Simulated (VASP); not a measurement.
Wanted: the native input for a VASP 6.6.1 run.

* Task: relaxation of cell and atoms
* Functional: PBE
* Potentials or basis: VASP PAW PBE potentials, release 64 (W_sv, C)
* Cutoff: 600 eV
* k mesh: 6 × 6 × 6
* Occupations: gaussian, width 0.1 eV
* Spin: no spin polarisation
* Dipole correction: no
* Further INCAR settings: ALGO = Normal; EDIFF = 1e-07; IBRION = 2; EDIFFG = -0.04; NSW = 90; ISIF = 3

The structure of WC3 lies in POSCAR:

```
WC3
1.0
    3.3574211778      0.0000000000      0.0000000000
    0.0000000000      3.3574211778      0.0000000000
    0.0000000000      0.0000000000      3.3574211778
W C
1 3
Direct
    0.0000000000      0.0000000000      0.0000000000
    0.0000000000      0.5000000000      0.5000000000
    0.5000000000      0.0000000000      0.5000000000
    0.5000000000      0.5000000000      0.0000000000
```

These files were run (other wordings do the same):

INCAR

```
ALGO     = Normal         # electronic algorithm
EDIFF    = 1E-7           # SCF threshold, eV
EDIFFG   = -0.04          # ionic threshold
ENCUT    = 600            # plane-wave cutoff, eV
GGA      = PE             # functional
GGA_COMPAT= False        
IBRION   = 2              # ionic algorithm
ISIF     = 3              # what is computed and relaxed
ISMEAR   = 0              # smearing method
LASPH    = True           # aspherical terms in the spheres
LCHARG   = False          # write CHGCAR
LREAL    = False          # projectors in reciprocal space
LWAVE    = False          # write WAVECAR
NELM     = 120            # most SCF steps
NELMIN   = 4            
NSW      = 90             # ionic steps
PREC     = Accurate       # precision mode
SIGMA    = 0.1            # smearing width, eV
```

KPOINTS

```
k-points
0
Gamma
  6 6 6
```

Potentials or basis: VASP PAW PBE potentials, release 64 (W_sv, C).

Command:

```console
$ cat potpaw_PBE.64/W_sv/POTCAR potpaw_PBE.64/C/POTCAR > POTCAR
$ mpirun -np 1 vasp_std > vasp.out
```

It gave:

```json
{
  "Relaxed volume": "8.59 Å³/atom",
  "Relaxed cell": "a = 3.250 Å, b = 3.250 Å, c = 3.250 Å, α = 90.00°, β = 90.00°, γ = 90.00°",
  "Space group after relaxing (to 0.1 Å)": "Pm-3m (No. 221)",
  "Energy gained by relaxing": "68.2 meV/atom",
  "Ionic steps": "3",
  "Pressure after relaxing": "-0.6 GPa",
  "Band gap on the k mesh": "zero (bands 13 and 14 overlap by 2.04 eV)"
}
```

Caveat: spin-orbit coupling is left out, which moves the levels of the heavy elements.

It used 46 s of CPU time on 1 thread of Intel Xeon 8481C (shared host).
